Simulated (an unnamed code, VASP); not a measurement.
# KCdCO3F in VASP and in the unnamed code

File INCAR:

```
PREC = Accurate ; ENCUT = 520
EDIFF = 1E-8 ; ISMEAR = -1
SIGMA = 0.02 ; LREAL = F
LASPH = T ; NELM = 120
ALGO = Normal ; ISIF = 2
LWAVE = F ; LCHARG = F
GGA = PE ; LEFG = T
NBANDS = 38 ; GGA_COMPAT = F
```

The input KPOINTS:

```
regular mesh
0
Gamma
  5 5 5
```

POSCAR

```
KCdCO3F
1.0
    5.1324000000      0.0000000000      0.0000000000
   -2.5662000000      4.4447887824      0.0000000000
    0.0000000000      0.0000000000      4.4324000000
K Cd C O F
1 1 1 3 1
Direct
    0.0000000000      0.0000000000      0.0000000000
    0.6666666667      0.3333333333      0.5000000000
    0.3333333333      0.6666666667      0.5000000000
    0.1925000000      0.3850000000      0.5000000000
    0.1925000000      0.8075000000      0.5000000000
    0.6150000000      0.8075000000      0.5000000000
    0.6666666667      0.3333333333      0.0000000000
```

Input for the unnamed code:

```yaml
crystal:
  lattice:
    - [5.1324, 0.0, 0.0]
    - [-2.5662, 4.4447887824, 0.0]
    - [0.0, 0.0, 4.4324]
  atoms:
    - { symbol: K, position: [0.0, 0.0, 0.0] }
    - { symbol: Cd, position: [0.6666666667, 0.3333333333, 0.5] }
    - { symbol: C, position: [0.3333333333, 0.6666666667, 0.5] }
    - { symbol: O, position: [0.1925, 0.385, 0.5] }
    - { symbol: O, position: [0.1925, 0.8075, 0.5] }
    - { symbol: O, position: [0.615, 0.8075, 0.5] }
    - { symbol: F, position: [0.6666666667, 0.3333333333, 0.0] }
kpoints:
  mp_grid: { grid: [5, 5, 5] }
scf:
  occupations: { method: fermi_dirac, width: 0.02 }
hamiltonian:
  xc: pbe
  pseudopotentials: { kind: paw }
output:
  forces: true
  stress: true
  populations: true
  efg:
    quadrupole_moments_barn: { K: 0.0603, O: -0.02558 }
    contact_densities: true
```

Alike in both runs: task electric field gradients; functional PBE; k mesh 5 × 5 × 5; occupations fermi-dirac, width 0.02 eV; no spin polarisation.

|  | VASP | unnamed code |
| --- | --- | --- |
| version | VASP 6.6.1 | unnamed code |
| potentials or method | VASP PAW PBE potentials, release 64 (K_sv, Cd_sv_GW, C, O, F) | plane-wave PAW, scalar-relativistic |
| plane-wave cutoff (eV) | 520 | 420 |
| valence electrons in the cell | 58 | 58 |

```tsv
	VASP	unnamed code	unnamed code less VASP
gap on the k mesh at the Fermi level (eV)	1.71	1.71	+0.005
rms of the force components (eV/Å)	1.305	1.180	-0.1246
size of Vzz on the site where it differs most (V/Å²)	38.6	27.7	-10.90
```

Atom by atom the forces differ by 0.125 eV/Å (rms over components).

Noted on VASP's run: the standard files for N, O and F lose accuracy on very short bonds.

Cost of the runs:

|  | VASP | unnamed code |
| --- | --- | --- |
| wall time | not given | 11 s |
| run on | 1 core | 1 thread |
| processor | Intel Xeon Platinum 8488C (Sapphire Rapids) | Arm Neoverse V1 |
| launch command | `mpirun -np 1 vasp_std > vasp.out` | `dft run input.yaml --threads 1 --pin off --max-ram 3072MiB --backend cpu --events-out ev --progress --plain --runs-dir out` |

Each time is that of a single run on a host shared with other jobs, which can slow it. A time includes anything else that the run computed. The unnamed code was a development build.
